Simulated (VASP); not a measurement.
# Al3B2As (Cmmm) in VASP: a series of runs, part 2 of 2

VASP 6.6.1.

### 3 Single point, PBE

This run uses another cell than the first one, of 14.91 Å³/atom.

Input file INCAR:

```
SYSTEM = Al3B2As
PREC     = Accurate       ! precision mode
ENCUT    = 520            ! plane-wave cutoff, eV
EDIFF    = 1E-6           ! SCF threshold, eV
ISMEAR   = 0              ! smearing method
SIGMA    = 0.1            ! smearing width, eV
LREAL    = .FALSE.        ! projectors in reciprocal space
LASPH    = .TRUE.         ! aspherical terms in the spheres
NELM     = 80             ! most SCF steps
ALGO     = Normal         ! electronic algorithm
ISIF     = 2              ! what is computed and relaxed
LWAVE    = .FALSE.        ! write WAVECAR
LCHARG   = .FALSE.        ! write CHGCAR
GGA      = PE             ! functional
NBANDS   = 19             ! bands
```

Input file KPOINTS:

```
Automatic mesh
0
G
  4 4 4
  0 0 0
```

Input file POSCAR:

```
Al3B2As
1.0
    2.6350232300     -4.2905860900      0.0000000000
    2.6350232300      4.2905860900      0.0000000000
    0.0000000000      0.0000000000      3.9554320700
Al B As
3 2 1
Direct
    0.1558577600      0.8441422400      0.0000000000
    0.8441422400      0.1558577600      0.0000000000
    0.0000000000      0.0000000000      0.5000000000
    0.0000000000      0.5000000000      0.5000000000
    0.5000000000      0.0000000000      0.5000000000
    0.5000000000      0.5000000000      0.0000000000
```

Potentials or basis: VASP PAW PBE potentials, release 64 (Al, B, As).

Run with:

```console
cat potpaw_PBE.64/Al/POTCAR potpaw_PBE.64/B/POTCAR potpaw_PBE.64/As/POTCAR > POTCAR
mpirun -np 1 vasp_std > vasp.out
```

Run time: 19 s. Hardware: 1 thread of Intel Xeon 6975P-C (Granite Rapids), shared host; peak memory 0.22 GiB.

It converged, with:

```yaml
Free_energy: -23.4941 eV
Pressure: -2.1 GPa
Largest_force: 2.899 eV/Å
Band_gap_on_the_k_mesh: zero (bands 10 and 11 overlap by 2.74 eV)
```

Forces in eV/Å, atoms in the order of the input:
```
Al   0.000 -2.899  0.000
Al   0.000  2.899  0.000
Al   0.000  0.000  0.000
B    0.000  0.000  0.000
B    0.000  0.000  0.000
As   0.000  0.000  0.000
```

Stress tensor (GPa, compression positive):
```
-10.05   0.00   0.00
  0.00  -3.18   0.00
  0.00   0.00   6.90
```

Levels at points of the mesh, in eV from the Fermi level:
| k point | band 7 | band 8 | band 9 | band 10 | band 11 | band 12 | band 13 | band 14 |
| --- | --- | --- | --- | --- | --- | --- | --- | --- |
| (0.00, 0.00, 0.00) | -4.09 | -3.84 | -0.55 | 0.93 | 1.46 | 1.81 | 2.18 | 2.22 |
| (0.50, 0.00, 0.00) | -2.13 | -2.03 | -0.82 | 0.48 | 0.76 | 1.03 | 1.51 | 1.54 |
| (0.50, 0.50, 0.00) | -1.73 | -1.73 | -0.98 | -0.67 | -0.10 | 0.48 | 0.91 | 1.97 |
| (0.00, 0.00, 0.50) | -2.83 | -2.74 | -2.54 | -1.92 | -1.80 | -1.33 | -1.28 | -1.23 |
| (0.50, 0.00, 0.50) | -3.98 | -3.69 | 0.47 | 0.65 | 1.06 | 1.46 | 1.66 | 2.48 |
| (0.50, 0.50, 0.50) | -4.86 | -4.08 | 0.71 | 0.94 | 1.33 | 1.75 | 2.66 | 3.72 |

Caveat: the k points lie up to 0.40 Å⁻¹ apart, too coarse for converged energies and pressures of a metal; forces of over 1 eV/Å act on the atoms, so gaps and moduli don't describe the material at rest.

### 4 Single point, PBE

This run uses another cell than the first one, of 14.77 Å³/atom.

Edit INCAR of step 3 so:

```diff
@@ -8,3 +8,3 @@
 LASPH    = .TRUE.         ! aspherical terms in the spheres
-NELM     = 80             ! most SCF steps
+NELM     = 60             ! most SCF steps
 ALGO     = Normal         ! electronic algorithm
```

Input file KPOINTS:

```
Automatic mesh
0
G
  6 6 4
  0 0 0
```

Input file POSCAR:

```
Al3B2As
1.0
    1.6592214603     -6.7821298521      0.0000000000
    1.6592214603      6.7821298521      0.0000000000
    0.0000000000      0.0000000000      3.9388614527
Al B As
3 2 1
Direct
    0.1597760883      0.8402239117      0.0000000000
    0.8402239117      0.1597760883      0.0000000000
    0.0000000000      0.0000000000      0.5000000000
    0.0000000000      0.5000000000      0.5000000000
    0.5000000000      0.0000000000      0.5000000000
    0.5000000000      0.5000000000      0.0000000000
```

Run with:

```console
cat potpaw_PBE.64/Al/POTCAR potpaw_PBE.64/B/POTCAR potpaw_PBE.64/As/POTCAR > POTCAR
mpirun -np 1 vasp_std > vasp.out
```

Run time: 61 s. Hardware: 1 thread of Intel Xeon 6975P-C (Granite Rapids), shared host; peak memory 0.3 GiB.

It converged, with:

```
Free energy            : -27.3752 eV
Pressure               : 0.1 GPa
Largest force          : 0.005 eV/Å
Band gap on the k mesh : zero (bands 10 and 11 overlap by 2.90 eV)
```

Forces on the atoms (eV/Å):
```
Al   0.000 -0.005  0.000
Al   0.000  0.005  0.000
Al   0.000  0.000  0.000
B    0.000  0.000  0.000
B    0.000  0.000  0.000
As   0.000  0.000  0.000
```

Stress tensor (GPa, compression positive):
```
-0.03  0.00  0.00
 0.00  0.11  0.00
 0.00  0.00  0.25
```

Levels at points of the mesh, in eV from the Fermi level:
```tsv
k point	band 6	band 7	band 8	band 9	band 10	band 11	band 12	band 13	band 14	band 15
(0.00, 0.00, 0.00)	-3.39	-2.51	-2.36	-1.58	-1.09	1.21	1.24	1.78	2.89	3.34
(0.50, 0.00, 0.00)	-3.89	-1.81	-1.51	-1.23	-1.11	-0.71	0.79	0.93	1.10	2.02
(0.50, 0.50, 0.00)	-4.43	-3.81	-1.50	-1.39	-1.17	1.38	1.67	3.05	3.35	3.77
(0.00, 0.00, 0.50)	-5.49	-4.22	-0.36	1.02	1.43	1.78	2.44	2.81	3.23	3.48
(0.50, 0.00, 0.50)	-5.33	-5.30	-4.19	-2.85	-1.81	-1.47	-0.81	2.13	2.60	2.65
(0.50, 0.50, 0.50)	-4.51	-3.52	-2.23	-1.44	-0.42	2.80	3.01	3.15	4.50	4.89
```

Caveat: the k points lie up to 0.40 Å⁻¹ apart, too coarse for converged energies and pressures of a metal.

### 5 Relaxation of cell and atoms, PBE

This run uses another cell than the first one, of 14.91 Å³/atom.

Input file INCAR:

```
SYSTEM = Al3B2As
PREC = Accurate ; ENCUT = 600
EDIFF = 1E-6 ; ISMEAR = 0
SIGMA = 0.1 ; LREAL = .False.
LASPH = .True. ; NELM = 100
ALGO = Normal ; ISIF = 3
LWAVE = .False. ; LCHARG = .False.
GGA = PE ; IBRION = 2
NSW = 90 ; EDIFFG = -0.04
```

Input file KPOINTS:

```
Automatic mesh
0
Gamma
  4 4 4
  0 0 0
```

Input file POSCAR:

```
Al3B2As
1.0
    2.6350232300     -4.2905860900      0.0000000000
    2.6350232300      4.2905860900      0.0000000000
    0.0000000000      0.0000000000      3.9554320700
Al B As
3 2 1
Direct
    0.1558577600      0.8441422400      0.0000000000
    0.8441422400      0.1558577600      0.0000000000
    0.0000000000      0.0000000000      0.5000000000
    0.0000000000      0.5000000000      0.5000000000
    0.5000000000      0.0000000000      0.5000000000
    0.5000000000      0.5000000000      0.0000000000
```

Run with:

```console
cat potpaw_PBE.64/Al/POTCAR potpaw_PBE.64/B/POTCAR potpaw_PBE.64/As/POTCAR > POTCAR
mpirun -np 1 vasp_std > vasp.out
```

Wall time 5.9 min (1 thread of Intel Xeon 6975P-C (Granite Rapids), shared host); peak memory 0.24 GiB.

Results (log left out):

```yaml
Free_energy: -27.2843 eV
Relaxed_volume: 14.27 Å³/atom
Relaxed_cell: a = 6.653 Å, b = 6.653 Å, c = 3.705 Å, α = 90.00°, β = 90.00°, γ = 148.52°
Space_group_after_relaxing_to_0.1_Å: Cmmm (No. 65)
Energy_gained_by_relaxing: 631.5 meV/atom
Ionic_steps: 31
Pressure_after_relaxing: -0.1 GPa
Largest_force_after_relaxing: 0.017 eV/Å
Band_gap_on_the_k_mesh: zero (bands 10 and 11 overlap by 2.16 eV)
```

Forces in eV/Å, atoms in the order of the input:
```
Al   0.000  0.017  0.000
Al   0.000 -0.017  0.000
Al   0.000  0.000  0.000
B    0.000  0.000  0.000
B    0.000  0.000  0.000
As   0.000  0.000  0.000
```

Stress tensor (GPa, compression positive):
```
-0.05  0.00  0.00
 0.00  0.13  0.00
 0.00  0.00 -0.27
```

The path:
| step | energy change (eV) | largest force (eV/Å) | pressure (GPa) | volume (Å³) |
| --- | --- | --- | --- | --- |
| 1 | 0.0000 | 2.8998 | -2.12 | 89.44 |
| 2 | -0.8922 | 1.3410 | -3.84 | 86.78 |
| 3 | -1.2633 | 0.4230 | -1.07 | 83.22 |
| 4 | -1.2737 | 0.0958 | -2.11 | 83.87 |
| 5 | -1.3842 | 0.1603 | 0.87 | 80.91 |
| 6 | -1.3913 | 0.2466 | 5.58 | 77.62 |
| 7 | -1.4119 | 0.1983 | 3.18 | 79.16 |
| 8 | -1.4893 | 0.0198 | 2.10 | 80.05 |
| 9 | -1.8433 | 0.0897 | 0.21 | 81.97 |
| 10 | -2.4208 | 1.0993 | 0.73 | 84.19 |
| 11 | -2.5278 | 2.5449 | 15.01 | 82.90 |
| 12 | -2.9461 | 2.3682 | 4.33 | 84.47 |
| 13 | -2.9473 | 2.2971 | 8.87 | 83.93 |
| 14 | -2.9896 | 2.1476 | 8.15 | 84.82 |
| 15 | -3.0274 | 1.9314 | 6.91 | 86.63 |
| 16 | -3.0830 | 1.8464 | 5.96 | 87.04 |
| 17 | -3.2217 | 1.6166 | 3.31 | 88.24 |
| 18 | -3.3861 | 1.2043 | -1.35 | 90.64 |
| 19 | -3.3029 | 0.4106 | -8.32 | 95.38 |
| 20 | -3.4163 | 0.8999 | -4.16 | 92.31 |
| 21 | -3.4978 | 0.8606 | -4.22 | 91.67 |
| 22 | -3.6625 | 0.4457 | -3.54 | 89.69 |
| 23 | -3.7567 | 0.4432 | -0.75 | 85.54 |
| 24 | -3.7539 | 0.0869 | -2.00 | 86.95 |
| 25 | -3.7637 | 0.2360 | -1.42 | 86.31 |
| 26 | -3.7641 | 0.2683 | -1.30 | 86.17 |
| 27 | -3.7794 | 0.1745 | -0.27 | 85.34 |
| 28 | -3.7842 | 0.0692 | 0.78 | 84.59 |
| 29 | -3.7874 | 0.0221 | 0.47 | 85.01 |
| 30 | -3.7885 | 0.0265 | 0.16 | 85.43 |
| 31 | -3.7891 | 0.0174 | -0.06 | 85.65 |

Final structure:
```yaml
crystal:
  lattice:
    - [1.80502, -6.40344, 0.00000]
    - [1.80502, 6.40344, 0.00000]
    - [0.00000, 0.00000, 3.70495]
  atoms:
    - { symbol: Al, position: [0.16866, 0.83134, 0.00000] }
    - { symbol: Al, position: [0.83134, 0.16866, 0.00000] }
    - { symbol: Al, position: [0.00000, 0.00000, 0.50000] }
    - { symbol: B, position: [0.00000, 0.50000, 0.50000] }
    - { symbol: B, position: [0.50000, 0.00000, 0.50000] }
    - { symbol: As, position: [0.50000, 0.50000, 0.00000] }
```

Levels at points of the mesh, in eV from the Fermi level:
| k point | band 6 | band 7 | band 8 | band 9 | band 10 | band 11 | band 12 | band 13 | band 14 |
| --- | --- | --- | --- | --- | --- | --- | --- | --- | --- |
| (0.00, 0.00, 0.00) | -2.48 | -2.24 | -1.68 | -1.32 | -1.29 | -0.77 | 1.99 | 3.59 | 3.86 |
| (0.50, 0.00, 0.00) | -4.03 | -1.62 | -1.56 | -0.77 | -0.58 | -0.13 | 1.43 | 1.66 | 1.76 |
| (0.50, 0.50, 0.00) | -4.04 | -2.73 | -2.65 | -0.67 | -0.59 | -0.37 | 1.20 | 2.43 | 3.17 |
| (0.00, 0.00, 0.50) | -5.42 | -3.77 | -1.39 | 0.18 | 0.94 | 0.97 | 2.55 | 2.55 | 2.98 |
| (0.50, 0.00, 0.50) | -5.59 | -5.29 | -4.38 | -2.34 | -1.87 | -1.22 | -0.72 | 2.57 | 3.39 |
| (0.50, 0.50, 0.50) | -3.53 | -2.69 | -1.57 | -1.26 | -0.72 | 0.66 | 0.76 | 1.98 | 3.62 |

Caveat: the k points lie up to 0.45 Å⁻¹ apart in the final cell, too coarse for converged energies and pressures of a metal; a cell axis changed by over 15 % at a fixed basis, so the end point is rough.

### 6 Overview

```tsv
task	cell	k mesh	cutoff (eV)	gap on the mesh (eV)	pressure (GPa)	largest force (eV/Å)
single point	a = 6.589, b = 6.589, c = 3.754 Å, angles 90.0, 90.0, 148.4°, 6 atoms, atomic positions A	4 × 4 × 4	520	none	0.1	-
single point	a = 5.035, b = 5.035, c = 3.955 Å, angles 90.0, 90.0, 116.9°, 6 atoms, atomic positions B	4 × 4 × 4	520	none	-2.1	2.90
single point	a = 6.982, b = 6.982, c = 3.939 Å, angles 90.0, 90.0, 152.5°, 6 atoms, atomic positions C	6 × 6 × 4	520	none	0.1	-
relaxation of cell and atoms	relaxed from a = 5.035, b = 5.035, c = 3.955 Å, angles 90.0, 90.0, 116.9°, 6 atoms, atomic positions B	4 × 4 × 4	600	none	-0.1	0.02
```

Alike in all rows: level PBE; potentials or basis VASP PAW PBE potentials, release 64 (Al, B, As); no spin polarisation; smearing gaussian 0.1 eV.

Caveats: all runs use coarse meshes; forces of over 1 eV/Å act on the atoms, so gaps and moduli don't describe the material at rest (at least some runs); a cell axis changed by over 15 % at a fixed basis, so the end point is rough (at least some runs).

Total energies depend on the potentials used, so only differences within one code and one set of settings carry meaning.
